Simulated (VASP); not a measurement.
# Be2CdTe3 (P4/mmm) in VASP: single point with PBE

Aim: the single point of Be2CdTe3 with PBE.

Program: VASP 6.6.1. These are calculated values, not measurements. Logs are shortened: lines on timing, memory, paths and dates and some standing lists are left out, and cuts for length are marked.

### Step 1. The cell of the first run

The structure is tetragonal, space group P4/mmm (No. 123). Conventional cell: a = 3.454 Å, b = 3.454 Å, c = 11.540 Å, α = 90.00°, β = 90.00°, γ = 90.00°. Be (site symmetry 4mm) has 4 Te at 2.61 Å and 4 Cd at 3.13 Å and 4 Be at 3.45 Å within 3.5 Å. Cd (site symmetry 4/mmm) has 2 Te at 2.87 Å and 8 Be at 3.13 Å and 4 Cd at 3.45 Å within 3.8 Å. Within 3.5 Å of Te (site symmetry 4mm) lie 4 Be at 2.61 Å and 1 Cd at 2.87 Å and 4 Te at 3.45 Å. Within 4.5 Å of Te (site symmetry 4/mmm) lie 12 Te at 3.45 to 3.79 Å and 2 Be at 3.81 Å.

The cell was generated, and may not be a known phase.

### Step 2. Single point, PBE

INCAR reads:

```
ALGO     = Normal         # electronic algorithm
EDIFF    = 1E-6           # SCF threshold, eV
ENCUT    = 600            # plane-wave cutoff, eV
GGA      = PE             # functional
GGA_COMPAT= F            
ISIF     = 2              # what is computed and relaxed
ISMEAR   = 0              # smearing method
LASPH    = T              # aspherical terms in the spheres
LCHARG   = F              # write CHGCAR
LREAL    = F              # projectors in reciprocal space
LWAVE    = F              # write WAVECAR
NBANDS   = 26             # bands
NELM     = 120            # most SCF steps
PREC     = Accurate       # precision mode
SIGMA    = 0.2            # smearing width, eV
```

KPOINTS reads:

```
k-points
0
Gamma
  5 5 2
```

POSCAR reads:

```
Be2CdTe3
1.0
    3.4536729206      0.0000000000      0.0000000000
    0.0000000000      3.4536729206      0.0000000000
    0.0000000000      0.0000000000     11.5397181123
Be Cd Te
2 1 3
Direct
    0.5000000000      0.5000000000      0.8305861325
    0.5000000000      0.5000000000      0.1694138675
    0.0000000000      0.0000000000      0.0000000000
    0.0000000000      0.0000000000      0.7512977803
    0.0000000000      0.0000000000      0.2487022197
    0.5000000000      0.5000000000      0.5000000000
```

Potentials or basis: VASP PAW PBE potentials, release 64 (Be, Cd, Te).

Launch:

```bash
cat potpaw_PBE.64/Be/POTCAR potpaw_PBE.64/Cd/POTCAR potpaw_PBE.64/Te/POTCAR > POTCAR
mpirun -np 1 vasp_std > vasp.out
```

OUTCAR:

```text
EDIFF = 1E-6
   ENCUT = 600
   GGA = PE
   ISIF = 2
   ISMEAR = 0
   LASPH = T
   LREAL = F
   NELM = 120
   PREC = Accurate

 ion  position               nearest neighbor table
   1  0.500  0.500  0.831-   4 2.61   4 2.61   4 2.61   4 2.61
   2  0.500  0.500  0.169-   5 2.61   5 2.61   5 2.61   5 2.61
   3  0.000  0.000  0.000-   4 2.87   5 2.87
   4  0.000  0.000  0.751-   1 2.61   1 2.61   1 2.61   1 2.61   3 2.87
   5  0.000  0.000  0.249-   2 2.61   2 2.61   2 2.61   2 2.61   3 2.87
   6  0.500  0.500  0.500-

  LATTYP: Found a simple tetragonal cell.
 ALAT       =     3.4536729206
 C/A-ratio  =     3.3412886448

  Lattice vectors:

 A1 = (   3.4536729206,   0.0000000000,   0.0000000000)
 A2 = (   0.0000000000,   3.4536729206,   0.0000000000)
 A3 = (   0.0000000000,   0.0000000000,  11.5397181123)

Analysis of symmetry for initial positions (statically):
=====================================================================
 Subroutine PRICEL returns:
 Original cell was already a primitive cell.

 Routine SETGRP: Setting up the symmetry group for a
 simple tetragonal supercell.

 Subroutine GETGRP returns: Found 16 space group operations
 (whereof 16 operations were pure point group operations)
 out of a pool of 16 trial point group operations.

The static configuration has the point symmetry D_4h.

Analysis of symmetry for dynamics (positions and initial velocities):
=====================================================================
 Subroutine PRICEL returns:
 Original cell was already a primitive cell.

 Routine SETGRP: Setting up the symmetry group for a
 simple tetragonal supercell.

 Subroutine GETGRP returns: Found 16 space group operations
 (whereof 16 operations were pure point group operations)
 out of a pool of 16 trial point group operations.

The dynamic configuration has the point symmetry D_4h.

 Subroutine INISYM returns: Found 16 space group operations
 (whereof 16 operations are pure point group operations),
 and found     1 'primitive' translations

----------------------------------------------------------------------------------------

                                     Primitive cell

  volume of cell :     137.6441

  direct lattice vectors                    reciprocal lattice vectors
     3.453672921  0.000000000  0.000000000     0.289546817  0.000000000  0.000000000
     0.000000000  3.453672921  0.000000000     0.000000000  0.289546817  0.000000000
     0.000000000  0.000000000 11.539718112     0.000000000  0.000000000  0.086657229

  length of vectors
     3.453672921  3.453672921 11.539718112     0.289546817  0.289546817  0.086657229

  position of ions in fractional coordinates (direct lattice)
     0.500000000  0.500000000  0.830586133
     0.500000000  0.500000000  0.169413867
     0.000000000  0.000000000  0.000000000
     0.000000000  0.000000000  0.751297780
     0.000000000  0.000000000  0.248702220
     0.500000000  0.500000000  0.500000000

  ion indices of the primitive-cell ions
   primitive index   ion index
                 1           1
                 2           2
                 3           3
                 4           4
                 5           5
                 6           6

----------------------------------------------------------------------------------------

 KPOINTS: k-points

Automatic generation of k-mesh.
 Grid dimensions read from file:
 generate k-points for:    5    5    2

 Generating k-lattice:

  Cartesian coordinates                     Fractional coordinates (reciprocal lattice)
     0.057909363  0.000000000  0.000000000     0.200000000  0.000000000  0.000000000
     0.000000000  0.057909363  0.000000000     0.000000000  0.200000000  0.000000000
     0.000000000  0.000000000  0.043328615     0.000000000  0.000000000  0.500000000

  Length of vectors
     0.057909363  0.057909363  0.043328615

  Shift w.r.t. Gamma in fractional coordinates (k-lattice)
     0.000000000  0.000000000  0.000000000

 Subroutine IBZKPT returns following result:
 ===========================================

 Found     12 irreducible k-points:

 Following reciprocal coordinates:
            Coordinates               Weight
  0.000000  0.000000  0.000000      1.000000
  0.200000  0.000000  0.000000      4.000000
  0.400000  0.000000  0.000000      4.000000
  0.200000  0.200000  0.000000      4.000000
  0.400000  0.200000  0.000000      8.000000
  0.400000  0.400000  0.000000      4.000000
  0.000000  0.000000  0.500000      1.000000
  0.200000  0.000000  0.500000      4.000000
  0.400000  0.000000  0.500000      4.000000
  0.200000  0.200000  0.500000      4.000000
  0.400000  0.200000  0.500000      8.000000
  0.400000  0.400000  0.500000      4.000000
   k-points           NKPTS =     12   k-points in BZ     NKDIM =     12   number of bands    NBANDS=     26
   number of dos      NEDOS =    301   number of ions     NIONS =      6
   total plane-waves  NPLWV =  75264
   dimension x,y,z NGX =    28 NGY =   28 NGZ =   96
   dimension x,y,z NGXF=    56 NGYF=   56 NGZF=  192
   ions per type =               2   1   3
   NGX,Y,Z   is equivalent  to a cutoff of  13.48, 13.48, 13.83 a.u.
   NGXF,Y,Z  is equivalent  to a cutoff of  26.96, 26.96, 27.66 a.u.
 SYSTEM =  unknown system
   PREC   = accura    normal or accurate (medium, high low for compatibility)
   ISTART =      0    job   : 0-new  1-cont  2-samecut
   ICHARG =      2    charge: 1-file 2-atom 10-const
   ISPIN  =      1    spin polarized calculation?
   LNONCOLLINEAR =      F non collinear calculations
   LSORBIT =      F    spin-orbit coupling
   LASPH  =      T    aspherical Exc in radial PAW
   ENCUT  =  600.0 eV  44.10 Ry    6.64 a.u.   6.90  6.90 23.05*2*pi/ulx,y,z
   NELM   =    120;   NELMIN=  2; NELMDL= -5     # of ELM steps
   EDIFF  = 0.1E-05   stopping-criterion for ELM
   LREAL  =      F    real-space projection
   EDIFFG = 0.1E-04   stopping-criterion for IOM
   NSW    =      0    number of steps for IOM
   IBRION =     -1    ionic relax: 0-MD 1-quasi-New 2-CG
   NFREE  =      0    steps in history (QN), initial steepest desc. (CG)
   ISIF   =      2    stress and relaxation
   ISYM   =      2    0-nonsym 1-usesym 2-fastsym
   POTIM  = 0.5000    time-step for ionic-motion
   TEBEG  =    0.0;   TEEND  =   0.0 temperature during run
   PSTRESS=    0.0 pullay stress
   NELECT =      34.0000    total number of electrons
   NUPDOWN=      -1.0000    fix difference up-down
   EMIN   =  10.00;   EMAX   =-10.00  energy-range for DOS
   EFERMI =   0.00;   METHOD = LEGACY
   ISMEAR =     0;   SIGMA  =   0.20  broadening in eV -4-tet -1-fermi 0-gaus
   EFERMI_NEDOS =   21; number of points for ismear=-14 and -15
   IALGO  =     38    algorithm
   IMIX   =      4    mixing-type and parameters
     AMIX     =   0.40;   BMIX     =  1.00
     AMIX_MAG =   1.60;   BMIX_MAG =  1.00
  volume/ion in A,a.u.               =      22.94       154.81
  Fermi-wavevector in a.u.,A,eV,Ry     =   1.027185  1.941098 14.355625  1.055109
  Thomas-Fermi vector in A             =   2.161117
   LORBIT       =      0    0 simple, 1 ext, 2 COOP (PROOUT), +10 PAW based schemes
   GGA     = PE    functional components
   LHFCALC =     F    Hartree Fock is set to
   AEXX    =    0.0000 exact exchange contribution
   IVDW    =     0    specifies the selected vdW correction
   LEPSILON=     F    determine dielectric tensor
   LRPA    =     F    only Hartree local field effects (RPA)
 non-spin polarized calculation
 Gauss-broadening in eV      SIGMA  =   0.20
  energy-cutoff  :      600.00
  volume of cell :      137.64
 maximum number of plane-waves:      4619
 NGX is ok and might be reduce to    28

 number of electron      33.9999999 magnetization

 Free energy of the ion-electron system (eV)
  ---------------------------------------------------
  ext. energy  EPLUGINS =         0.00000000
  ---------------------------------------------------
  free energy    TOTEN  =       -15.34935019 eV

  energy without entropy =      -15.28524307  energy(sigma->0) =      -15.31729663

 E-fermi :   5.8632     XC(G=0):  -9.7938

 val. band max:        5.8361576986   @ k =   0.2000   0.0000   0.0000
 cond. band min:       5.8753467114   @ k =   0.4000   0.2000   0.5000
 fundamental gap:      0.0391890128
 Fermi energy:         5.8631752722

 k-point     1 :       0.0000    0.0000    0.0000
  band No.  band energies     occupation
      1      -7.6119      2.00000
      2      -7.3827      2.00000
      3      -5.3837      2.00000
      4      -3.3137      2.00000
      5      -3.2735      2.00000
      6      -3.0137      2.00000
[... 18 lines left out ...]
     25      11.4546      0.00000
     26      11.4546      0.00000

 k-point     2 :       0.2000    0.0000    0.0000
  band No.  band energies     occupation
      1      -7.2468      2.00000
      2      -7.0216      2.00000
      3      -5.0748      2.00000
      4      -3.2733      2.00000
      5      -3.1557      2.00000
      6      -3.1187      2.00000
[... 18 lines left out ...]
     25      11.8000      0.00000
     26      12.1852      0.00000

 k-point     3 :       0.4000    0.0000    0.0000
  band No.  band energies     occupation
      1      -6.4339      2.00000
      2      -6.2204      2.00000
      3      -4.4909      2.00000
      4      -3.3195      2.00000
      5      -3.2374      2.00000
      6      -2.9846      2.00000
[... 18 lines left out ...]
     25      10.8339      0.00000
     26      11.1980      0.00000

 k-point     4 :       0.2000    0.2000    0.0000
  band No.  band energies     occupation
      1      -6.8815      2.00000
      2      -6.6570      2.00000
      3      -4.7644      2.00000
      4      -3.1460      2.00000
      5      -3.1186      2.00000
      6      -3.1059      2.00000
[... 18 lines left out ...]
     25      11.6010      0.00000
     26      11.7115      0.00000

 k-point     5 :       0.4000    0.2000    0.0000
  band No.  band energies     occupation
      1      -6.0724      2.00000
      2      -5.8456      2.00000
      3      -4.1657      2.00000
      4      -3.2860      2.00000
      5      -3.1012      2.00000
      6      -3.0696      2.00000
[... 18 lines left out ...]
     25      11.4635      0.00000
     26      11.5106      0.00000

 k-point     6 :       0.4000    0.4000    0.0000
  band No.  band energies     occupation
      1      -5.2957      2.00000
      2      -5.0037      2.00000
      3      -3.4936      2.00000
      4      -3.2370      2.00000
      5      -3.2284      2.00000
      6      -3.2271      2.00000
[... 18 lines left out ...]
     25       9.5454      0.00000
     26      10.2717      0.00000

 k-point     7 :       0.0000    0.0000    0.5000
  band No.  band energies     occupation
      1      -7.5187      2.00000
      2      -7.4934      2.00000
      3      -5.3341      2.00000
      4      -3.3137      2.00000
      5      -3.3014      2.00000
      6      -3.0137      2.00000
[... 18 lines left out ...]
     25      11.2508      0.00000
     26      11.4915      0.00000

 k-point     8 :       0.2000    0.0000    0.5000
  band No.  band energies     occupation
      1      -7.1659      2.00000
      2      -7.1191      2.00000
      3      -5.0279      2.00000
      4      -3.2850      2.00000
      5      -3.1761      2.00000
      6      -3.1177      2.00000
[... 18 lines left out ...]
     25      11.8758      0.00000
     26      12.6106      0.00000

 k-point     9 :       0.4000    0.0000    0.5000
  band No.  band energies     occupation
      1      -6.4025      2.00000
      2      -6.2606      2.00000
      3      -4.4701      2.00000
      4      -3.3178      2.00000
      5      -3.2413      2.00000
      6      -2.9846      2.00000
[... 18 lines left out ...]
     25      10.9721      0.00000
     26      11.8216      0.00000

 k-point    10 :       0.2000    0.2000    0.5000
  band No.  band energies     occupation
      1      -6.8113      2.00000
      2      -6.7431      2.00000
      3      -4.7187      2.00000
      4      -3.1790      2.00000
      5      -3.1186      2.00000
      6      -3.1041      2.00000
[... 18 lines left out ...]
     25      11.5701      0.00000
     26      11.8033      0.00000

 k-point    11 :       0.4000    0.2000    0.5000
  band No.  band energies     occupation
      1      -6.0453      2.00000
      2      -5.8815      2.00000
      3      -4.1435      2.00000
      4      -3.2850      2.00000
      5      -3.1088      2.00000
      6      -3.0693      2.00000
[... 18 lines left out ...]
     25      11.6825      0.00000
     26      12.1489      0.00000

 k-point    12 :       0.4000    0.4000    0.5000
  band No.  band energies     occupation
      1      -5.2850      2.00000
      2      -5.0199      2.00000
      3      -3.4785      2.00000
      4      -3.2371      2.00000
      5      -3.2287      2.00000
      6      -3.2270      2.00000
[... 18 lines left out ...]
     25       9.8195      0.00000
     26      10.1714      0.00000

------------------------ aborting loop because EDIFF is reached ----------------------------------------

  FORCE on cell =-STRESS in cart. coord.  units (eV):
  Direction    XX          YY          ZZ          XY          YZ          ZX
  --------------------------------------------------------------------------------------
  -------------------------------------------------------------------------------------
  Total       -0.4259914     -0.4259914     -0.0101624      0.0000000      0.0000000     -0.0000000
  in kB       -4.9585397     -4.9585397     -0.1182901      0.0000000      0.0000000     -0.0000000
  external PRESSURE =      -3.3451232 kB  Pullay stress =       0.0000000 kB

 VOLUME and BASIS-vectors are now :
 -----------------------------------------------------------------------------
  energy-cutoff  :      600.00
  volume of cell :      137.64
      direct lattice vectors                 reciprocal lattice vectors
     3.453672921  0.000000000  0.000000000     0.289546817  0.000000000  0.000000000
     0.000000000  3.453672921  0.000000000     0.000000000  0.289546817  0.000000000
     0.000000000  0.000000000 11.539718112     0.000000000  0.000000000  0.086657229

 POSITION                                       TOTAL-FORCE (eV/Angst)
 -----------------------------------------------------------------------------------
      1.72684      1.72684      9.58473         0.000000     -0.000000      0.006072
      1.72684      1.72684      1.95499         0.000000      0.000000     -0.006072
      0.00000      0.00000      0.00000         0.000000     -0.000000      0.000000
      0.00000      0.00000      8.66976        -0.000000      0.000000     -0.000682
      0.00000      0.00000      2.86995         0.000000     -0.000000      0.000682
      1.72684      1.72684      5.76986         0.000000     -0.000000      0.000000
 -----------------------------------------------------------------------------------
    total drift:                               -0.000000     -0.000000     -0.000000

  FREE ENERGIE OF THE ION-ELECTRON SYSTEM (eV)
  ---------------------------------------------------
  free  energy   TOTEN  =       -15.3493501933 eV

  energy  without entropy=      -15.2852430690  energy(sigma->0) =      -15.31729663
```

Run time: 34 s. Hardware: 1 thread of Intel Xeon 8481C, shared host; peak memory 0.28 GiB.

What came out:

```yaml
Free_energy: -15.3494 eV
Pressure: -0.3 GPa
Largest_force: 0.006 eV/Å
Band_gap_on_the_k_mesh: zero (bands 17 and 18 overlap by 2.43 eV)
```

Forces on the atoms (eV/Å):
```
Be   0.000  0.000  0.006
Be   0.000  0.000 -0.006
Cd   0.000  0.000  0.000
Te   0.000  0.000 -0.001
Te   0.000  0.000  0.001
Te   0.000  0.000  0.000
```

Stress tensor (GPa, compression positive):
```
-0.50  0.00  0.00
 0.00 -0.50  0.00
 0.00  0.00 -0.01
```

Caveat: the k points lie up to 0.36 Å⁻¹ apart, too coarse for converged energies and pressures of a metal; spin-orbit coupling is left out, which moves the levels of the heavy elements.

The gap in the log of VASP goes by the Fermi energy; the results here count the filled bands.